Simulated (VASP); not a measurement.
Here is a VASP 6.6.1 calculation.

Contents of INCAR:

```
ALGO = Normal
EDIFF = 1E-6
ENCUT = 520
GGA = PS
ISIF = 2
ISMEAR = 0
LASPH = True
LCHARG = False
LREAL = False
LWAVE = False
NBANDS = 16
NELM = 100
PREC = Accurate
SIGMA = 0.05
```

File KPOINTS:

```
k-points
0
Gamma
  8 8 8
```

POSCAR

```
AcTe
1.0
    0.0000000000      3.7294709470      3.7294709470
    3.7294709470      0.0000000000      3.7294709470
    3.7294709470      3.7294709470      0.0000000000
Ac Te
1 1
Direct
    0.0000000000      0.0000000000      0.0000000000
    0.2500000000      0.2500000000      0.2500000000
```

Potentials or basis: VASP PAW PBE potentials, release 64 (Ac, Te).

Command:

```bash
$ cat potpaw_PBE.64/Ac/POTCAR potpaw_PBE.64/Te/POTCAR > POTCAR
$ mpirun -np 1 vasp_std > vasp.out
```

**Question.** Predict the pressure.

**Answer.** -1.1 GPa.

**Question.** What does it give for the band gap on the k mesh?

**Answer.** Zero (an odd number of electrons rules out a gap without spin polarisation).

Caveat: the PAW data sets were made with another functional, which shifts forces and pressure a little; spin-orbit coupling is left out, which moves the levels of the heavy elements; an odd number of electrons without spin polarisation forces a metal; a magnetic or distorted state may lie lower.

Run time: the PBEsol single point behind this (2 atoms in its input) took 34 s on one MPI rank of AMD EPYC 9R45 (Zen 5). The host was shared with other jobs.
